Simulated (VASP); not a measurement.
# SnO2 (R-3m) in VASP: a series of runs, part 2 of 2

VASP 6.6.1. The steps go on from the part before.

### 3 Single point, LDA

This run uses another cell than the first one, of 14.50 Å³/atom.

File INCAR:

```
SYSTEM = SnO2
PREC = Accurate ; ENCUT = 600
EDIFF = 1E-6 ; ISMEAR = 1
SIGMA = 0.01 ; LREAL = .False.
LASPH = .True. ; NELM = 120
ALGO = Normal ; ISIF = 2
LWAVE = .False. ; LCHARG = .False.
GGA = CA ; NBANDS = 20
GGA_COMPAT = .False.
```

File KPOINTS:

```
regular mesh
0
Gamma
  8 8 8
  0 0 0
```

File POSCAR:

```
SnO2
1.0
    1.6170930000      0.9336290000      4.8005930000
   -1.6170930000      0.9336290000      4.8005930000
    0.0000000000     -1.8672580000      4.8005930000
Sn O
1 2
Direct
    0.5000000000      0.5000000000      0.5000000000
    0.2371700000      0.2371700000      0.2371700000
    0.7628300000      0.7628300000      0.7628300000
```

Potentials or basis: VASP PAW LDA potentials, release 64 (Sn_d, O).

The run is started by

```sh
> cat potpaw_LDA.64/Sn_d/POTCAR potpaw_LDA.64/O/POTCAR > POTCAR
> mpirun -np 1 vasp_std > vasp.out
```

OUTCAR:

```text
SYSTEM = SnO2
   PREC = Accurate
   ENCUT = 600
   EDIFF = 1E-6
   ISMEAR = 1
   LREAL = .False.
   LASPH = .True.
   NELM = 120
   ISIF = 2
   GGA = CA

 ion  position               nearest neighbor table
   1  0.500  0.500  0.500-   2 2.13   3 2.13   2 2.13   2 2.13   3 2.13   3 2.13
   2  0.237  0.237  0.237-   1 2.13   1 2.13   1 2.13
   3  0.763  0.763  0.763-   1 2.13   1 2.13   1 2.13

  LATTYP: Found a trigonal (rhomboedric) cell.
 ALAT       =     5.1509558367
 COS(alpha) =     0.8028828836

  Lattice vectors:

 A1 = (   1.6170930000,   0.9336290000,   4.8005930000)
 A2 = (  -1.6170930000,   0.9336290000,   4.8005930000)
 A3 = (   0.0000000000,  -1.8672580000,   4.8005930000)

Analysis of symmetry for initial positions (statically):
=====================================================================
 Subroutine PRICEL returns:
 Original cell was already a primitive cell.

 Routine SETGRP: Setting up the symmetry group for a
 trigonal (rhombohedral) supercell.

 Subroutine GETGRP returns: Found 12 space group operations
 (whereof 12 operations were pure point group operations)
 out of a pool of 12 trial point group operations.

The static configuration has the point symmetry D_3d.

Analysis of symmetry for dynamics (positions and initial velocities):
=====================================================================
 Subroutine PRICEL returns:
 Original cell was already a primitive cell.

 Routine SETGRP: Setting up the symmetry group for a
 trigonal (rhombohedral) supercell.

 Subroutine GETGRP returns: Found 12 space group operations
 (whereof 12 operations were pure point group operations)
 out of a pool of 12 trial point group operations.

The dynamic configuration has the point symmetry D_3d.

 Subroutine INISYM returns: Found 12 space group operations
 (whereof 12 operations are pure point group operations),
 and found     1 'primitive' translations

----------------------------------------------------------------------------------------

                                     Primitive cell

  volume of cell :      43.4866

  direct lattice vectors                    reciprocal lattice vectors
     1.617093000  0.933629000  4.800593000     0.309196812  0.178514878  0.069435866
    -1.617093000  0.933629000  4.800593000    -0.309196812  0.178514878  0.069435866
     0.000000000 -1.867258000  4.800593000     0.000000000 -0.357029755  0.069435866

  length of vectors
     5.150955837  5.150955837  5.150955794     0.363719080  0.363719080  0.363719103

  position of ions in fractional coordinates (direct lattice)
     0.500000000  0.500000000  0.500000000
     0.237170000  0.237170000  0.237170000
     0.762830000  0.762830000  0.762830000

  ion indices of the primitive-cell ions
   primitive index   ion index
                 1           1
                 2           2
                 3           3

----------------------------------------------------------------------------------------

 KPOINTS: regular mesh

Automatic generation of k-mesh.
 Grid dimensions read from file:
 generate k-points for:    8    8    8

 Generating k-lattice:

  Cartesian coordinates                     Fractional coordinates (reciprocal lattice)
     0.038649601  0.022314360  0.008679483     0.125000000  0.000000000  0.000000000
    -0.038649601  0.022314360  0.008679483     0.000000000  0.125000000  0.000000000
     0.000000000 -0.044628719  0.008679483     0.000000000  0.000000000  0.125000000

  Length of vectors
     0.045464885  0.045464885  0.045464888

  Shift w.r.t. Gamma in fractional coordinates (k-lattice)
     0.000000000  0.000000000  0.000000000

 Subroutine IBZKPT returns following result:
 ===========================================

 Found     65 irreducible k-points:

 Following reciprocal coordinates:
            Coordinates               Weight
  0.000000  0.000000  0.000000      1.000000
  0.125000  0.000000  0.000000      6.000000
  0.250000  0.000000  0.000000      6.000000
  0.375000 -0.000000 -0.000000      6.000000
  0.500000  0.000000  0.000000      3.000000
  0.125000  0.125000  0.000000      6.000000
[... 16 lines left out ...]
  0.250000  0.125000  0.125000      6.000000
  0.375000  0.125000  0.125000      6.000000
 [... further k-points ...]
   k-points           NKPTS =     65   k-points in BZ     NKDIM =     65   number of bands    NBANDS=     20
   number of dos      NEDOS =    301   number of ions     NIONS =      3
   total plane-waves  NPLWV =  74088
   dimension x,y,z NGX =    42 NGY =   42 NGZ =   42
   dimension x,y,z NGXF=    84 NGYF=   84 NGZF=   84
   ions per type =               1   2
   NGX,Y,Z   is equivalent  to a cutoff of  13.56, 13.56, 13.56 a.u.
   NGXF,Y,Z  is equivalent  to a cutoff of  27.11, 27.11, 27.11 a.u.
 SYSTEM =  SnO2
   PREC   = accura    normal or accurate (medium, high low for compatibility)
   ISTART =      0    job   : 0-new  1-cont  2-samecut
   ICHARG =      2    charge: 1-file 2-atom 10-const
   ISPIN  =      1    spin polarized calculation?
   LNONCOLLINEAR =      F non collinear calculations
   LSORBIT =      F    spin-orbit coupling
   LASPH  =      T    aspherical Exc in radial PAW
   ENCUT  =  600.0 eV  44.10 Ry    6.64 a.u.  10.29 10.29 10.29*2*pi/ulx,y,z
   NELM   =    120;   NELMIN=  2; NELMDL= -5     # of ELM steps
   EDIFF  = 0.1E-05   stopping-criterion for ELM
   LREAL  =      F    real-space projection
   EDIFFG = 0.1E-04   stopping-criterion for IOM
   NSW    =      0    number of steps for IOM
   IBRION =     -1    ionic relax: 0-MD 1-quasi-New 2-CG
   NFREE  =      0    steps in history (QN), initial steepest desc. (CG)
   ISIF   =      2    stress and relaxation
   ISYM   =      2    0-nonsym 1-usesym 2-fastsym
   POTIM  = 0.5000    time-step for ionic-motion
   TEBEG  =    0.0;   TEEND  =   0.0 temperature during run
   PSTRESS=    0.0 pullay stress
   NELECT =      26.0000    total number of electrons
   NUPDOWN=      -1.0000    fix difference up-down
   EMIN   =  10.00;   EMAX   =-10.00  energy-range for DOS
   EFERMI =   0.00;   METHOD = LEGACY
   ISMEAR =     1;   SIGMA  =   0.01  broadening in eV -4-tet -1-fermi 0-gaus
   EFERMI_NEDOS =   21; number of points for ismear=-14 and -15
   IALGO  =     38    algorithm
   IMIX   =      4    mixing-type and parameters
     AMIX     =   0.40;   BMIX     =  1.00
     AMIX_MAG =   1.60;   BMIX_MAG =  1.00
  volume/ion in A,a.u.               =      14.50        97.82
  Fermi-wavevector in a.u.,A,eV,Ry     =   1.379158  2.606231 25.879338  1.902078
  Thomas-Fermi vector in A             =   2.504154
   LORBIT       =      0    0 simple, 1 ext, 2 COOP (PROOUT), +10 PAW based schemes
   GGA     = CA    functional components
   LHFCALC =     F    Hartree Fock is set to
   AEXX    =    0.0000 exact exchange contribution
   IVDW    =     0    specifies the selected vdW correction
   LEPSILON=     F    determine dielectric tensor
   LRPA    =     F    only Hartree local field effects (RPA)
 non-spin polarized calculation
 Methfessel and Paxton  Order N= 1 SIGMA  =   0.01
  energy-cutoff  :      600.00
  volume of cell :       43.49
 maximum number of plane-waves:      1468
 NGX is ok and might be reduce to    42

 number of electron      26.0000002 magnetization

 Free energy of the ion-electron system (eV)
  ---------------------------------------------------
  ext. energy  EPLUGINS =         0.00000000
  ---------------------------------------------------
  free energy    TOTEN  =       -20.44147685 eV

  energy without entropy =      -20.44147685  energy(sigma->0) =      -20.44147685

 E-fermi :   3.0926     XC(G=0): -10.5620

 val. band max:        2.9856169419   @ k =  -0.1250   0.2500   0.1250
 cond. band min:       4.7585430691   @ k =   0.0000   0.0000   0.0000
 fundamental gap:      1.7729261272
 Fermi energy:         3.0926072703

 k-point     1 :       0.0000    0.0000    0.0000
  band No.  band energies     occupation
      1     -16.9076      2.00000
      2     -16.7214      2.00000
      3     -16.7214      2.00000
      4     -16.5244      2.00000
      5     -16.5244      2.00000
      6     -14.7393      2.00000
[... 12 lines left out ...]
     19      19.9109      0.00000
[... 513 lines left out ...]
      4     -16.5818      2.00000
      5     -16.5019      2.00000
      6     -14.2266      2.00000
[... 12 lines left out ...]
     19      16.0109      0.00000
     20      18.9547      0.00000

 [... further k-points ...]

------------------------ aborting loop because EDIFF is reached ----------------------------------------

  FORCE on cell =-STRESS in cart. coord.  units (eV):
  Direction    XX          YY          ZZ          XY          YZ          ZX
  --------------------------------------------------------------------------------------
  -------------------------------------------------------------------------------------
  Total       -2.5173076     -2.5173071     -1.9831835      0.0000000      0.0000000      0.0000000
  in kB      -92.7451902    -92.7451746    -73.0664510      0.0000000      0.0000000      0.0000000
  external PRESSURE =     -86.1856053 kB  Pullay stress =       0.0000000 kB

 VOLUME and BASIS-vectors are now :
 -----------------------------------------------------------------------------
  energy-cutoff  :      600.00
  volume of cell :       43.49
      direct lattice vectors                 reciprocal lattice vectors
     1.617093000  0.933629000  4.800593000     0.309196812  0.178514878  0.069435866
    -1.617093000  0.933629000  4.800593000    -0.309196812  0.178514878  0.069435866
     0.000000000 -1.867258000  4.800593000     0.000000000 -0.357029755  0.069435866

 POSITION                                       TOTAL-FORCE (eV/Angst)
 -----------------------------------------------------------------------------------
      0.00000      0.00000      7.20089         0.000000     -0.000000      0.000000
      0.00000      0.00000      3.41567         0.000000      0.000000     -0.619416
      0.00000      0.00000     10.98611         0.000000     -0.000000      0.619416
 -----------------------------------------------------------------------------------
    total drift:                                0.000000      0.000000     -0.000000

  FREE ENERGIE OF THE ION-ELECTRON SYSTEM (eV)
  ---------------------------------------------------
  free  energy   TOTEN  =       -20.4414768548 eV

  energy  without entropy=      -20.4414768548  energy(sigma->0) =      -20.44147685
```

Run time: 3.1 min. Hardware: 1 thread of Intel Xeon (Emerald Rapids), shared host; peak memory 0.25 GiB.

Results:

```yaml
Free_energy: -20.4415 eV
Pressure: -8.6 GPa
Largest_force: 0.619 eV/Å
Band_gap_on_the_k_mesh: 1.77 eV (least direct gap 1.90 eV)
```

Forces in eV/Å, atoms in the order of the input:
```
Sn   0.000  0.000  0.000
O    0.000  0.000 -0.619
O    0.000  0.000  0.619
```

Caveat: the cell stands under tension; spin-orbit coupling is left out, which moves the levels of the heavy elements.

### 4 Single point, LDA

This run uses another cell than the first one, of 13.34 Å³/atom.

File INCAR:

```
  PREC = Accurate
  ENCUT = 600
  EDIFF = 1E-6
  ISMEAR = 1
  SIGMA = 0.01
  LREAL = False
  LASPH = True
  NELM = 120
  ALGO = Normal
  ISIF = 2
  LWAVE = False
  LCHARG = False
  GGA = CA
  NBANDS = 20
  GGA_COMPAT = False
```

File KPOINTS:

```
Automatic mesh
0
Gamma
  8 8 8
```

File POSCAR:

```
SnO2
1.0
    1.5727665828      0.9080371332      4.6690031110
   -1.5727665828      0.9080371332      4.6690031110
    0.0000000000     -1.8160742665      4.6690031110
Sn O
1 2
Direct
    0.5000000000      0.5000000000      0.5000000000
    0.2371700000      0.2371700000      0.2371700000
    0.7628300000      0.7628300000      0.7628300000
```

The run is started by

```sh
> cat potpaw_LDA.64/Sn_d/POTCAR potpaw_LDA.64/O/POTCAR > POTCAR
> mpirun -np 1 vasp_std > vasp.out
```

Run time: 67 s. Hardware: 1 thread of Intel Xeon 8481C, shared host; peak memory 0.23 GiB.

It converged, with:

* Free energy: -20.4904 eV
* Pressure: 4.4 GPa
* Largest force: 0.336 eV/Å
* Band gap on the k mesh: 2.35 eV (least direct gap 2.56 eV)

Forces on the atoms (eV/Å):
```
Sn   0.000  0.000  0.000
O    0.000  0.000  0.336
O    0.000  0.000 -0.336
```

Stress tensor (GPa, compression positive):
```
6.57 0.00 0.00
0.00 6.57 0.00
0.00 0.00 0.15
```

Levels at points of the mesh, in eV from the valence-band top:
```tsv
k point	band 10	band 11	band 12	band 13	band 14	band 15	band 16	band 17
(0.00, 0.00, 0.00)	-1.39	-0.87	-0.87	-0.21	2.35	5.92	11.52	11.52
(0.50, 0.00, 0.00)	-3.23	-1.62	-0.64	-0.58	5.98	8.03	10.36	12.60
(0.50, 0.50, 0.00)	-3.34	-1.24	-0.42	0.00	5.61	7.14	11.27	11.38
(0.50, 0.50, 0.50)	-1.46	-1.46	-0.82	-0.82	3.72	5.96	11.74	11.74
```

Caveat: the stress differs along the axes, from 0 to 7 GPa; spin-orbit coupling is left out, which moves the levels of the heavy elements. A k mesh can miss the band edges.

### 5 Summary

```csv
cell,gap on the mesh (eV),pressure (GPa),largest force (eV/Å)
"a = 5.285 Å, angles 36.6°, 3 atoms",1.32,-16.5,1.28
"a = 5.151 Å, angles 36.6°, 3 atoms",1.77,-8.6,0.62
"a = 5.010 Å, angles 36.6°, 3 atoms",2.35,4.4,0.34
```

Alike in all rows: task single point; level LDA; potentials or basis VASP PAW LDA potentials, release 64 (Sn_d, O); no spin polarisation; k mesh 8 × 8 × 8; cutoff (eV) 600; smearing methfessel-paxton 0.01 eV.

Caveats: spin-orbit coupling is left out, which moves the levels of the heavy elements; the stress differs along the axes, from -19 to -12 GPa (at least some runs); forces of over 1 eV/Å act on the atoms, so gaps and moduli don't describe the material at rest (at least some runs); the cell stands under tension (at least some runs); the stress differs along the axes, from 0 to 7 GPa (at least some runs).

Total energies depend on the potentials used, so only differences within one code and one set of settings carry meaning.
